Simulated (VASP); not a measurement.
# Co (Fd-3m) in VASP: single point with PBEsol

Aim: the single point of Co with PBEsol.

Everything below comes from runs of VASP 6.6.1. Logs are shortened: lines on timing, memory, paths and dates and some standing lists are left out, and cuts for length are marked.

## 1. The cell of the first run

The structure is cubic, space group Fd-3m (No. 227). Conventional cell: a = 4.853 Å, b = 4.853 Å, c = 4.853 Å, α = 90.00°, β = 90.00°, γ = 90.00°. Co (site symmetry -43m) has 4 Co at 2.10 Å within 2.8 Å.

## 2. Single point, PBEsol

The input, INCAR:

```
PREC = Accurate ; ENCUT = 520
EDIFF = 1E-7 ; ISMEAR = -1
SIGMA = 0.13605693000000002 ; LREAL = False
LASPH = True ; NELM = 100
ALGO = Normal ; ISIF = 2
LWAVE = False ; LCHARG = False
GGA = PS ; NBANDS = 16
```

The input, KPOINTS:

```
Automatic mesh
0
Gamma
  9 9 9
```

The input, POSCAR:

```
Co
1.0
    0.0000000000      2.4266701217      2.4266701217
    2.4266701217      0.0000000000      2.4266701217
    2.4266701217      2.4266701217      0.0000000000
Co
2
Direct
    0.0000000000      0.0000000000      0.0000000000
    0.2500000000      0.2500000000      0.2500000000
```

Potentials or basis: VASP PAW PBE potentials, release 64 (Co).

The run is started by

```console
$ cat potpaw_PBE.64/Co/POTCAR > POTCAR
$ mpirun -np 1 vasp_std > vasp.out
```

OUTCAR:

```text
PREC = Accurate
   ENCUT = 520
   EDIFF = 1E-7
   ISMEAR = -1
   LREAL = False
   LASPH = True
   NELM = 100
   ISIF = 2
   GGA = PS

 ion  position               nearest neighbor table
   1  0.000  0.000  0.000-   2 2.10   2 2.10   2 2.10   2 2.10
   2  0.250  0.250  0.250-   1 2.10   1 2.10   1 2.10   1 2.10

  LATTYP: Found a face centered cubic cell.
 ALAT       =     4.8533402434

  Lattice vectors:

 A1 = (   0.0000000000,   2.4266701217,   2.4266701217)
 A2 = (   2.4266701217,   0.0000000000,   2.4266701217)
 A3 = (   2.4266701217,   2.4266701217,   0.0000000000)

Analysis of symmetry for initial positions (statically):
=====================================================================
 Subroutine PRICEL returns:
 Original cell was already a primitive cell.

 Routine SETGRP: Setting up the symmetry group for a
 face centered cubic supercell.

 Subroutine GETGRP returns: Found 48 space group operations
 (whereof 24 operations were pure point group operations)
 out of a pool of 48 trial point group operations.

The static configuration has the point symmetry T_d .
 The point group associated with its full space group is O_h .

Analysis of symmetry for dynamics (positions and initial velocities):
=====================================================================
 Subroutine PRICEL returns:
 Original cell was already a primitive cell.

 Routine SETGRP: Setting up the symmetry group for a
 face centered cubic supercell.

 Subroutine GETGRP returns: Found 48 space group operations
 (whereof 24 operations were pure point group operations)
 out of a pool of 48 trial point group operations.

The dynamic configuration has the point symmetry T_d .
 The point group associated with its full space group is O_h .

 Subroutine INISYM returns: Found 48 space group operations
 (whereof 24 operations are pure point group operations),
 and found     1 'primitive' translations

----------------------------------------------------------------------------------------

                                     Primitive cell

  volume of cell :      28.5800

  direct lattice vectors                    reciprocal lattice vectors
     0.000000000  2.426670122  2.426670122    -0.206043663  0.206043663  0.206043663
     2.426670122  0.000000000  2.426670122     0.206043663 -0.206043663  0.206043663
     2.426670122  2.426670122  0.000000000     0.206043663  0.206043663 -0.206043663

  length of vectors
     3.431829798  3.431829798  3.431829798     0.356878092  0.356878092  0.356878092

  position of ions in fractional coordinates (direct lattice)
     0.000000000  0.000000000  0.000000000
     0.250000000  0.250000000  0.250000000

  ion indices of the primitive-cell ions
   primitive index   ion index
                 1           1
                 2           2

----------------------------------------------------------------------------------------

 KPOINTS: Automatic mesh

Automatic generation of k-mesh.
 Grid dimensions read from file:
 generate k-points for:    9    9    9

 Generating k-lattice:

  Cartesian coordinates                     Fractional coordinates (reciprocal lattice)
    -0.022893740  0.022893740  0.022893740     0.111111111  0.000000000  0.000000000
     0.022893740 -0.022893740  0.022893740     0.000000000  0.111111111  0.000000000
     0.022893740  0.022893740 -0.022893740     0.000000000  0.000000000  0.111111111

  Length of vectors
     0.039653121  0.039653121  0.039653121

  Shift w.r.t. Gamma in fractional coordinates (k-lattice)
     0.000000000  0.000000000  0.000000000

 Subroutine IBZKPT returns following result:
 ===========================================

 Found     35 irreducible k-points:

 Following reciprocal coordinates:
            Coordinates               Weight
  0.000000  0.000000  0.000000      1.000000
  0.111111  0.000000  0.000000      8.000000
  0.222222  0.000000  0.000000      8.000000
  0.333333  0.000000  0.000000      8.000000
  0.444444  0.000000  0.000000      8.000000
  0.111111  0.111111  0.000000      6.000000
[... 16 lines left out ...]
 -0.333333  0.333333  0.000000     12.000000
  0.444444  0.444444  0.000000      6.000000
 [... further k-points ...]
   k-points           NKPTS =     35   k-points in BZ     NKDIM =     35   number of bands    NBANDS=     16
   number of dos      NEDOS =    301   number of ions     NIONS =      2
   total plane-waves  NPLWV =  21952
   dimension x,y,z NGX =    28 NGY =   28 NGZ =   28
   dimension x,y,z NGXF=    56 NGYF=   56 NGZF=   56
   ions per type =               2
   NGX,Y,Z   is equivalent  to a cutoff of  13.56, 13.56, 13.56 a.u.
   NGXF,Y,Z  is equivalent  to a cutoff of  27.13, 27.13, 27.13 a.u.
 SYSTEM =  unknown system
   PREC   = accura    normal or accurate (medium, high low for compatibility)
   ISTART =      0    job   : 0-new  1-cont  2-samecut
   ICHARG =      2    charge: 1-file 2-atom 10-const
   ISPIN  =      1    spin polarized calculation?
   LNONCOLLINEAR =      F non collinear calculations
   LSORBIT =      F    spin-orbit coupling
   LASPH  =      T    aspherical Exc in radial PAW
   ENCUT  =  520.0 eV  38.22 Ry    6.18 a.u.   6.38  6.38  6.38*2*pi/ulx,y,z
   NELM   =    100;   NELMIN=  2; NELMDL= -5     # of ELM steps
   EDIFF  = 0.1E-06   stopping-criterion for ELM
   LREAL  =      F    real-space projection
   EDIFFG = 0.1E-05   stopping-criterion for IOM
   NSW    =      0    number of steps for IOM
   IBRION =     -1    ionic relax: 0-MD 1-quasi-New 2-CG
   NFREE  =      0    steps in history (QN), initial steepest desc. (CG)
   ISIF   =      2    stress and relaxation
   ISYM   =      2    0-nonsym 1-usesym 2-fastsym
   POTIM  = 0.5000    time-step for ionic-motion
   TEBEG  =    0.0;   TEEND  =   0.0 temperature during run
   PSTRESS=    0.0 pullay stress
   NELECT =      18.0000    total number of electrons
   NUPDOWN=      -1.0000    fix difference up-down
   EMIN   =  10.00;   EMAX   =-10.00  energy-range for DOS
   EFERMI =   0.00;   METHOD = LEGACY
   ISMEAR =    -1;   SIGMA  =   0.14  broadening in eV -4-tet -1-fermi 0-gaus
   EFERMI_NEDOS =   21; number of points for ismear=-14 and -15
   IALGO  =     38    algorithm
   IMIX   =      4    mixing-type and parameters
     AMIX     =   0.40;   BMIX     =  1.00
     AMIX_MAG =   1.60;   BMIX_MAG =  1.00
  volume/ion in A,a.u.               =      14.29        96.43
  Fermi-wavevector in a.u.,A,eV,Ry     =   1.403282  2.651818 26.792594  1.969200
  Thomas-Fermi vector in A             =   2.525959
   LORBIT       =      0    0 simple, 1 ext, 2 COOP (PROOUT), +10 PAW based schemes
   GGA     = PS    functional components
   LHFCALC =     F    Hartree Fock is set to
   AEXX    =    0.0000 exact exchange contribution
   IVDW    =     0    specifies the selected vdW correction
   LEPSILON=     F    determine dielectric tensor
   LRPA    =     F    only Hartree local field effects (RPA)
 non-spin polarized calculation
  energy-cutoff  :      520.00
  volume of cell :       28.58
 maximum number of plane-waves:       779
 NGX is ok and might be reduce to    28
   NGX = 13   NGY = 13   NGZ = 13

 number of electron      17.9999998 magnetization

 Free energy of the ion-electron system (eV)
  ---------------------------------------------------
  ext. energy  EPLUGINS =         0.00000000
  ---------------------------------------------------
  free energy    TOTEN  =       -12.76047828 eV

  energy without entropy =      -12.52292164  energy(sigma->0) =      -12.64169996

 E-fermi :   6.6068     XC(G=0): -11.7456

 val. band max:        6.5748815718   @ k =   0.3333   0.2222   0.1111
 cond. band min:       6.6068140040   @ k =   0.4444   0.2222   0.0000
 fundamental gap:      0.0319324322
 Fermi energy:         6.6067581879

 k-point     1 :       0.0000    0.0000    0.0000
  band No.  band energies     occupation
      1      -0.5164      2.00000
      2       3.4413      2.00000
      3       3.4413      2.00000
      4       3.6209      2.00000
      5       3.6209      2.00000
      6       3.6209      2.00000
[... 8 lines left out ...]
     15      20.5384      0.00000
     16      20.5384      0.00000

 k-point     2 :       0.1111    0.0000    0.0000
  band No.  band energies     occupation
      1      -0.2656      2.00000
      2       3.3186      2.00000
      3       3.3186      2.00000
      4       3.6352      2.00000
      5       3.8010      2.00000
      6       3.8010      2.00000
[... 8 lines left out ...]
     15      21.1192      0.00000
     16      22.0393      0.00000

 k-point     3 :       0.2222    0.0000    0.0000
  band No.  band energies     occupation
      1       0.4557      2.00000
      2       3.2490      2.00000
      3       3.2490      2.00000
      4       3.6982      2.00000
      5       3.9696      2.00000
      6       3.9696      2.00000
[... 8 lines left out ...]
     15      20.3215      0.00000
     16      22.2187      0.00000

 k-point     4 :       0.3333    0.0000    0.0000
  band No.  band energies     occupation
      1       1.5207      2.00000
      2       3.3080      2.00000
      3       3.3080      2.00000
      4       3.7941      2.00000
      5       3.9283      2.00000
      6       3.9283      2.00000
[... 8 lines left out ...]
     15      19.6845      0.00000
     16      21.1976      0.00000
[... 324 lines left out ...]
 k-point    22 :      -0.4444    0.3333    0.0000
  band No.  band energies     occupation
      1       2.6614      2.00000
      2       2.9883      2.00000
      3       3.5580      2.00000
      4       3.9149      2.00000
      5       4.2975      2.00000
      6       4.7231      2.00000
[... 8 lines left out ...]
     15      17.6059      0.00000
     16      21.3419      0.00000

 k-point    23 :      -0.3333    0.3333    0.0000
  band No.  band energies     occupation
      1       2.6410      2.00000
      2       3.1977      2.00000
      3       3.3869      2.00000
      4       3.8520      2.00000
      5       4.1882      2.00000
      6       4.7660      2.00000
[... 8 lines left out ...]
     15      17.8882      0.00000
     16      24.3745      0.00000

 k-point    24 :       0.4444    0.4444    0.0000
  band No.  band energies     occupation
      1       2.6801      2.00000
      2       2.8986      2.00000
      3       3.6875      2.00000
      4       3.6875      2.00000
      5       4.1363      2.00000
      6       4.7428      2.00000
[... 8 lines left out ...]
     15      17.3283      0.00000
     16      17.4538      0.00000

 [... further k-points ...]
[... 5 lines left out ...]
  --------------------------------------------------------------------------------------
  -------------------------------------------------------------------------------------
  Total       -0.2609115     -0.2609115     -0.2609115      0.0000000     -0.0000000     -0.0000000
  in kB      -14.6265401    -14.6265401    -14.6265401      0.0000000     -0.0000000     -0.0000000
  external PRESSURE =     -14.6265401 kB  Pullay stress =       0.0000000 kB

 VOLUME and BASIS-vectors are now :
 -----------------------------------------------------------------------------
  energy-cutoff  :      520.00
  volume of cell :       28.58
      direct lattice vectors                 reciprocal lattice vectors
     0.000000000  2.426670122  2.426670122    -0.206043663  0.206043663  0.206043663
     2.426670122  0.000000000  2.426670122     0.206043663 -0.206043663  0.206043663
     2.426670122  2.426670122  0.000000000     0.206043663  0.206043663 -0.206043663

 POSITION                                       TOTAL-FORCE (eV/Angst)
 -----------------------------------------------------------------------------------
      0.00000      0.00000      0.00000         0.000000      0.000000      0.000000
      1.21334      1.21334      1.21334        -0.000000     -0.000000     -0.000000
 -----------------------------------------------------------------------------------
    total drift:                                0.000000      0.000000      0.000000

  FREE ENERGIE OF THE ION-ELECTRON SYSTEM (eV)
  ---------------------------------------------------
  free  energy   TOTEN  =       -12.7604782804 eV

  energy  without entropy=      -12.5229216387  energy(sigma->0) =      -12.64169996
```

It took 42 s on 1 thread of Intel Xeon Platinum 8488C (Sapphire Rapids), shared host; peak memory 0.16 GiB.

Results:

* Free energy: -12.7605 eV
* Pressure: -1.5 GPa
* Band gap on the k mesh: zero (band 9 reaches 7.07 eV, above the bottom of band 10 at 6.34 eV)

Levels at points of the mesh, in eV from the Fermi level:
```csv
k point,band 7,band 8,band 9,band 10,band 11,band 12
"(0.00, 0.00, 0.00)",-1.08,-1.08,-1.08,0.34,0.34,13.67
```

Caveat: the PAW data sets were made with another functional, which shifts forces and pressure a little; the run has no spin polarisation.
